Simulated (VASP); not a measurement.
# GeC5N8 (Pm) in VASP: single point with r2SCAN

Aim: the single point of GeC5N8 with r2SCAN.

Everything below comes from runs of VASP 6.6.1. Logs are shortened: lines on timing, memory, paths and dates and some standing lists are left out, and cuts for length are marked.

## 1. The cell of the first run

The structure is monoclinic, space group Pm (No. 6). Conventional cell: a = 6.560 Å, b = 2.515 Å, c = 6.682 Å, α = 90.00°, β = 117.56°, γ = 90.00°. Ge (site symmetry m) has 4 N at 1.72 to 1.78 Å within 2.3 Å. Within 1.8 Å of C (site symmetry m) lie 4 N at 1.38 to 1.50 Å. C (site symmetry m) has 4 N at 1.47 to 1.49 Å within 2.0 Å. C (site symmetry m) has 4 N at 1.44 to 1.52 Å within 1.9 Å. C (site symmetry m) has 4 N at 1.46 to 1.62 Å within 2.0 Å. Within 2.0 Å of C (site symmetry m) lie 4 N at 1.50 to 1.54 Å. Within 2.0 Å of N (site symmetry m) lie 2 C at 1.46 to 1.49 Å and 1 Ge at 1.77 Å. N (site symmetry m) has 3 C at 1.43 to 1.51 Å within 1.9 Å.

## 2. Single point, r2SCAN

The input, POSCAR:

```
GeC5N8
1.0
    6.5587538442      0.0000000000      0.1067191107
    0.0000000000      2.5146928751      0.0000000000
   -3.1874316360      0.0000000000      5.8728463361
Ge C N
1 5 8
Direct
    0.6001440199      0.5000000000      0.8383749580
    0.8356533394      0.0000000000      0.2459685013
    0.7640927995      0.0000000000      0.5680239740
    0.2144672509      0.5000000000      0.4030068056
    0.1547035016      0.5000000000      0.7627517933
    0.4043976309      0.0000000000      0.1760617541
    0.3018199917      0.5000000000      0.6520063936
    0.6623762136      0.0000000000      0.3191358664
    0.6838708100      0.5000000000      0.6198920815
    0.7630336124      0.0000000000      1.0169921904
    0.0178161163      0.0000000000      0.7161142994
    0.9726866036      0.5000000000      0.3368208819
    0.2809648262      0.0000000000      0.3179012773
    0.3439732841      0.5000000000      0.0269492233
```

The input, INCAR.step1:

```
SYSTEM = GeC5N8
  PREC = Accurate
  ENCUT = 520
  ISMEAR = 0
  SIGMA = 0.01
  LREAL = .False.
  LASPH = .True.
  NELM = 100
  NBANDS = 50
  GGA = PE
  ALGO = Normal
  EDIFF = 1E-4
  LWAVE = .True.
  LCHARG = .False.
```

The input, INCAR.step2:

```
SYSTEM = GeC5N8
  PREC = Accurate
  ENCUT = 520
  EDIFF = 1E-6
  ISMEAR = 0
  SIGMA = 0.01
  LREAL = .False.
  LASPH = .True.
  NELM = 100
  ALGO = Normal
  ISIF = 2
  LWAVE = .False.
  LCHARG = .True.
  METAGGA = R2SCAN
  LMIXTAU = .True.
  LELF = .True.
  LVHAR = .True.
  NBANDS = 50
  ISTART = 1
```

The input, KPOINTS:

```
Automatic mesh
0
Gamma
  4 10 4
  0 0 0
```

Potentials or basis: VASP PAW PBE potentials, release 64 (Ge_d, C, N).

On the command line:

```bash
> cat potpaw_PBE.64/Ge_d/POTCAR potpaw_PBE.64/C/POTCAR potpaw_PBE.64/N/POTCAR > POTCAR
> cp INCAR.step1 INCAR
> mpirun -np 1 vasp_std > vasp.out
> cp INCAR.step2 INCAR
> mpirun -np 1 vasp_std > vasp.out
```

OUTCAR:

```text
SYSTEM = GeC5N8
   PREC = Accurate
   ENCUT = 520
   EDIFF = 1E-6
   ISMEAR = 0
   LREAL = .False.
   LASPH = .True.
   NELM = 100
   ISIF = 2
   METAGGA = R2SCAN
   ISTART = 1

 ion  position               nearest neighbor table
   1  0.600  0.500  0.838-  10 1.72  10 1.72   7 1.77   9 1.78
   2  0.836  0.000  0.246-  10 1.38   8 1.43  12 1.50  12 1.50
   3  0.764  0.000  0.568-   9 1.47   9 1.47   8 1.48  11 1.49
   4  0.214  0.500  0.403-  12 1.44   7 1.49  13 1.52  13 1.52
   5  0.155  0.500  0.763-   7 1.46  11 1.49  11 1.49  14 1.62
   6  0.404  0.000  0.176-  13 1.50   8 1.51  14 1.54  14 1.54
   7  0.302  0.500  0.652-   5 1.46   4 1.49   1 1.77
   8  0.662  0.000  0.319-   2 1.43   3 1.48   6 1.51
   9  0.684  0.500  0.620-   3 1.47   3 1.47   1 1.78
  10  0.763  0.000  0.017-   2 1.38   1 1.72   1 1.72
  11  0.018  0.000  0.716-   3 1.49   5 1.49   5 1.49
  12  0.973  0.500  0.337-   4 1.44   2 1.50   2 1.50
  13  0.281  0.000  0.318-   6 1.50   4 1.52   4 1.52
  14  0.344  0.500  0.027-   6 1.54   6 1.54   5 1.62

  LATTYP: Found a simple monoclinic cell.
 ALAT       =     6.5596220133
 B/A-ratio  =     0.3833594177
 C/A-ratio  =     1.0186667565
 COS(beta)  =    -0.4626507061

  Lattice vectors:

 A1 = (   6.5587538442,   0.0000000000,   0.1067191107)
 A2 = (   0.0000000000,   2.5146928751,   0.0000000000)
 A3 = (  -3.1874316360,   0.0000000000,   5.8728463361)

Analysis of symmetry for initial positions (statically):
=====================================================================
 Subroutine PRICEL returns:
 Original cell was already a primitive cell.

 Routine SETGRP: Setting up the symmetry group for a
 simple monoclinic supercell.

 Subroutine GETGRP returns: Found  2 space group operations
 (whereof  2 operations were pure point group operations)
 out of a pool of  4 trial point group operations.

The static configuration has the point symmetry C_1h.

Analysis of symmetry for dynamics (positions and initial velocities):
=====================================================================
 Subroutine PRICEL returns:
 Original cell was already a primitive cell.

 Routine SETGRP: Setting up the symmetry group for a
 simple monoclinic supercell.

 Subroutine GETGRP returns: Found  2 space group operations
 (whereof  2 operations were pure point group operations)
 out of a pool of  4 trial point group operations.

The dynamic configuration has the point symmetry C_1h.

 Subroutine INISYM returns: Found  2 space group operations
 (whereof  2 operations are pure point group operations),
 and found     1 'primitive' translations

----------------------------------------------------------------------------------------

                                     Primitive cell

  volume of cell :      97.7177

  direct lattice vectors                    reciprocal lattice vectors
     6.558753844  0.000000000  0.106719111     0.151133319  0.000000000  0.082026175
     0.000000000  2.514692875  0.000000000     0.000000000  0.397662876  0.000000000
    -3.187431636  0.000000000  5.872846336    -0.002746337  0.000000000  0.168784637

  length of vectors
     6.559622013  2.514692875  6.682068880     0.171958058  0.397662876  0.168806979

  position of ions in fractional coordinates (direct lattice)
     0.600144020  0.500000000  0.838374958
     0.835653339  0.000000000  0.245968501
     0.764092799  0.000000000  0.568023974
     0.214467251  0.500000000  0.403006806
     0.154703502  0.500000000  0.762751793
     0.404397631  0.000000000  0.176061754
     0.301819992  0.500000000  0.652006394
     0.662376214  0.000000000  0.319135866
     0.683870810  0.500000000  0.619892081
     0.763033612  0.000000000  0.016992190
     0.017816116  0.000000000  0.716114299
     0.972686604  0.500000000  0.336820882
     0.280964826  0.000000000  0.317901277
     0.343973284  0.500000000  0.026949223

  ion indices of the primitive-cell ions
   primitive index   ion index
                 1           1
                 2           2
                 3           3
                 4           4
                 5           5
                 6           6
                 7           7
                 8           8
                 9           9
                10          10
                11          11
                12          12
                13          13
                14          14

----------------------------------------------------------------------------------------

 KPOINTS: Automatic mesh

Automatic generation of k-mesh.
 Grid dimensions read from file:
 generate k-points for:    4   10    4

 Generating k-lattice:

  Cartesian coordinates                     Fractional coordinates (reciprocal lattice)
     0.037783330  0.000000000  0.020506544     0.250000000  0.000000000  0.000000000
     0.000000000  0.039766288  0.000000000     0.000000000  0.100000000  0.000000000
    -0.000686584  0.000000000  0.042196159     0.000000000  0.000000000  0.250000000

  Length of vectors
     0.042989514  0.039766288  0.042201745

  Shift w.r.t. Gamma in fractional coordinates (k-lattice)
     0.000000000  0.000000000  0.000000000

 Subroutine IBZKPT returns following result:
 ===========================================

 Found     60 irreducible k-points:

 Following reciprocal coordinates:
            Coordinates               Weight
  0.000000  0.000000  0.000000      1.000000
  0.250000  0.000000 -0.000000      2.000000
  0.500000  0.000000 -0.000000      1.000000
  0.000000  0.100000  0.000000      2.000000
  0.250000  0.100000 -0.000000      4.000000
  0.500000  0.100000 -0.000000      2.000000
[... 16 lines left out ...]
  0.000000  0.100000  0.250000      4.000000
  0.250000  0.100000  0.250000      4.000000
 [... further k-points ...]
   k-points           NKPTS =     60   k-points in BZ     NKDIM =     60   number of bands    NBANDS=     50
   number of dos      NEDOS =    301   number of ions     NIONS =     14
   total plane-waves  NPLWV =  50000
   dimension x,y,z NGX =    50 NGY =   20 NGZ =   50
   dimension x,y,z NGXF=   100 NGYF=   40 NGZF=  100
   ions per type =               1   5   8
   NGX,Y,Z   is equivalent  to a cutoff of  12.67, 13.22, 12.44 a.u.
   NGXF,Y,Z  is equivalent  to a cutoff of  25.34, 26.44, 24.88 a.u.
 SYSTEM =  GeC5N8
   PREC   = accura    normal or accurate (medium, high low for compatibility)
   ISTART =      1    job   : 0-new  1-cont  2-samecut
   ICHARG =      0    charge: 1-file 2-atom 10-const
   ISPIN  =      1    spin polarized calculation?
   LNONCOLLINEAR =      F non collinear calculations
   LSORBIT =      F    spin-orbit coupling
   LASPH  =      T    aspherical Exc in radial PAW
   ENCUT  =  520.0 eV  38.22 Ry    6.18 a.u.  12.20  4.68 12.42*2*pi/ulx,y,z
   NELM   =    100;   NELMIN=  2; NELMDL=  0     # of ELM steps
   EDIFF  = 0.1E-05   stopping-criterion for ELM
   LREAL  =      F    real-space projection
   EDIFFG = 0.1E-04   stopping-criterion for IOM
   NSW    =      0    number of steps for IOM
   IBRION =     -1    ionic relax: 0-MD 1-quasi-New 2-CG
   NFREE  =      0    steps in history (QN), initial steepest desc. (CG)
   ISIF   =      2    stress and relaxation
   ISYM   =      2    0-nonsym 1-usesym 2-fastsym
   POTIM  = 0.5000    time-step for ionic-motion
   TEBEG  =    0.0;   TEEND  =   0.0 temperature during run
   PSTRESS=    0.0 pullay stress
   NELECT =      74.0000    total number of electrons
   NUPDOWN=      -1.0000    fix difference up-down
   EMIN   =  10.00;   EMAX   =-10.00  energy-range for DOS
   EFERMI =   0.00;   METHOD = LEGACY
   ISMEAR =     0;   SIGMA  =   0.01  broadening in eV -4-tet -1-fermi 0-gaus
   EFERMI_NEDOS =   21; number of points for ismear=-14 and -15
   IALGO  =     38    algorithm
   IMIX   =      4    mixing-type and parameters
     AMIX     =   0.40;   BMIX     =  1.00
     AMIX_MAG =   1.60;   BMIX_MAG =  1.00
  volume/ion in A,a.u.               =       6.98        47.10
  Fermi-wavevector in a.u.,A,eV,Ry     =   1.492202  2.819853 30.295641  2.226667
  Thomas-Fermi vector in A             =   2.604760
   LORBIT       =      0    0 simple, 1 ext, 2 COOP (PROOUT), +10 PAW based schemes
   METAGGA = R2SCAN    functional components
   LHFCALC =     F    Hartree Fock is set to
   AEXX    =    0.0000 exact exchange contribution
   IVDW    =     0    specifies the selected vdW correction
   LEPSILON=     F    determine dielectric tensor
   LRPA    =     F    only Hartree local field effects (RPA)
 non-spin polarized calculation
 Gauss-broadening in eV      SIGMA  =   0.01
  energy-cutoff  :      520.00
  volume of cell :       97.72
 maximum number of plane-waves:      2656
 NGX is ok and might be reduce to    50
   NGX = 25   NGY =  9   NGZ = 25

 number of electron      74.0000003 magnetization

 Free energy of the ion-electron system (eV)
  ---------------------------------------------------
  ext. energy  EPLUGINS =         0.00000000
  ---------------------------------------------------
  free energy    TOTEN  =      -127.46979945 eV

  energy without entropy =     -127.46979945  energy(sigma->0) =     -127.46979945

 E-fermi :   8.2564     XC(G=0): -13.3946

 val. band max:        8.2152903449   @ k =   0.0000   0.0000   0.0000
 cond. band min:      11.1838968378   @ k =   0.0000   0.5000   0.0000
 fundamental gap:      2.9686064929
 Fermi energy:         8.2564178431

 k-point     1 :       0.0000    0.0000    0.0000
  band No.  band energies     occupation
      1     -18.1468      2.00000
      2     -17.7323      2.00000
      3     -17.6371      2.00000
      4     -17.5312      2.00000
      5     -17.5185      2.00000
      6     -16.5126      2.00000
[... 41 lines left out ...]
     48      15.6331      0.00000
     49      15.9138      0.00000
[... 1194 lines left out ...]
     48      16.3314      0.00000
     49      16.8453      0.00000

 [... further k-points ...]

 [bands above 49 left out]

------------------------ aborting loop because EDIFF is reached ----------------------------------------

  FORCE on cell =-STRESS in cart. coord.  units (eV):
  Direction    XX          YY          ZZ          XY          YZ          ZX
  --------------------------------------------------------------------------------------
  -------------------------------------------------------------------------------------
  Total        0.6788834      0.5317236      0.7006761      0.0000000      0.0000000      0.0021817
  in kB       11.1309545      8.7181262     11.4882676      0.0000000      0.0000000      0.0357719
  external PRESSURE =      10.4457828 kB  Pullay stress =       0.0000000 kB

 VOLUME and BASIS-vectors are now :
 -----------------------------------------------------------------------------
  energy-cutoff  :      520.00
  volume of cell :       97.72
      direct lattice vectors                 reciprocal lattice vectors
     6.558753844  0.000000000  0.106719111     0.151133319  0.000000000  0.082026175
     0.000000000  2.514692875  0.000000000     0.000000000  0.397662876  0.000000000
    -3.187431636  0.000000000  5.872846336    -0.002746337  0.000000000  0.168784637

 POSITION                                       TOTAL-FORCE (eV/Angst)
 -----------------------------------------------------------------------------------
      1.26393      1.25735      4.98769        -0.011745      0.000000      0.006202
      4.69684      0.00000      1.53372         0.013247      0.000000      0.045484
      3.20096      0.00000      3.41746         0.007626      0.000000      0.006158
      0.12208      1.25735      2.38968         0.051201      0.000000     -0.006546
     -1.41656      1.25735      4.49603        -0.020740      0.000000      0.044838
      2.09116      0.00000      1.07714        -0.000132      0.000000      0.003379
     -0.09866      1.25735      3.86134         0.016268      0.000000     -0.017494
      3.32714      0.00000      1.94492        -0.033487      0.000000     -0.017434
      2.50948      1.25735      3.71351        -0.034815      0.000000      0.005521
      4.95039      0.00000      0.18122         0.035348      0.000000     -0.047952
     -2.16571      0.00000      4.20753        -0.012104      0.000000      0.002590
      5.30602      1.25735      2.08190        -0.023959      0.000000      0.015903
      0.82949      0.00000      1.89697         0.006591      0.000000     -0.006623
      2.17014      1.25735      0.19498         0.006701      0.000000     -0.034026
 -----------------------------------------------------------------------------------
    total drift:                               -0.007291     -0.000000     -0.010116

  FREE ENERGIE OF THE ION-ELECTRON SYSTEM (eV)
  ---------------------------------------------------
  free  energy   TOTEN  =      -127.4697994456 eV

  energy  without entropy=     -127.4697994456  energy(sigma->0) =     -127.46979945
```

Run time: 13 min. Hardware: 1 thread of Intel Xeon Platinum 8488C (Sapphire Rapids), shared host; peak memory 0.37 GiB.

What came out:

| Property | Result |
| --- | --- |
| Free energy | -127.4698 eV |
| Pressure | 1.0 GPa |
| Largest force | 0.060 eV/Å |
| Band gap on the k mesh | 2.97 eV (least direct gap 3.16 eV) |

Forces on the atoms (eV/Å):
```
Ge  -0.012  0.000  0.006
C    0.013  0.000  0.045
C    0.008  0.000  0.006
C    0.051  0.000 -0.007
C   -0.021  0.000  0.045
C    0.000  0.000  0.003
N    0.016  0.000 -0.017
N   -0.033  0.000 -0.017
N   -0.035  0.000  0.006
N    0.035  0.000 -0.048
N   -0.012  0.000  0.003
N   -0.024  0.000  0.016
N    0.007  0.000 -0.007
N    0.007  0.000 -0.034
```

Caveat: the PAW data sets were made with another functional, which shifts forces and pressure a little. A k mesh can miss the band edges.
